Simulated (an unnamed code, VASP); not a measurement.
## HfO7: VASP beside the unnamed code

```
Hf O
1.0
     0.00000    3.48493    3.48493
     3.48493    0.00000    3.48493
     3.48493    3.48493    0.00000
Hf O
1 7
Direct
  0.00000 0.00000 0.00000
  0.50000 0.50000 0.50000
  0.00000 0.00000 0.50000
  0.50000 0.00000 0.50000
  0.00000 0.50000 0.50000
  0.50000 0.50000 0.00000
  0.00000 0.50000 0.00000
  0.50000 0.00000 0.00000
```

Change from the starting cell: species swapped into the LiPd7 type (Fm-3m, No. 225).

Alike in both runs: task relaxation of cell and atoms; functional PBE; k mesh 4 × 4 × 4; occupations gaussian, width 0.1 eV; no spin polarisation.

|  | VASP | unnamed code |
| --- | --- | --- |
| version | VASP 6.6.1 | unnamed code |
| potentials or method | VASP PAW PBE potentials, release 64 (Hf_pv, O), cutoff 600 eV | scalar-relativistic, plane waves, PAW |
| valence electrons in the cell | 52 | 68 |

VASP gave:

- gap on the k mesh at the Fermi level, each at its own relaxed structure (eV): none
- relaxed volume (Å³/atom): 8.59
- relaxed cell length with the largest relative difference (Å): 4.598

**Question.** What did the unnamed code give for the same quantities?

**Answer.** gap on the k mesh at the Fermi level, each at its own relaxed structure (eV): none; relaxed volume (Å³/atom): 8.70; relaxed cell length with the largest relative difference (Å): 4.618.

A gap of «none» marks a metal or a gap that the smearing closes. VASP's potentials hold 52 valence electrons a cell and the unnamed code's 68, so a difference there can come from the potentials and not from the codes.

The k mesh is coarse, so the values compare programs but aren't converged. Spin-orbit coupling is off throughout. Noted on VASP's run: the volume moved by over 15 %.

Cost of the runs:

|  | VASP | unnamed code |
| --- | --- | --- |
| wall time | not given | 14 s |
| run on | 1 core | 1 thread |
| processor | Intel Xeon 8259CL | Arm Neoverse V2 |
| launch command | `mpirun -np 1 vasp_std > vasp.out` | `dft run input.yaml --threads 1 --pin off --max-ram 2048MiB --backend cpu --events-out ev --progress --plain --runs-dir out` |

Each run was timed once on a host shared with other jobs, which can slow it. The unnamed code's time covers its whole relaxation, of 7 steps. The unnamed code was a development build.
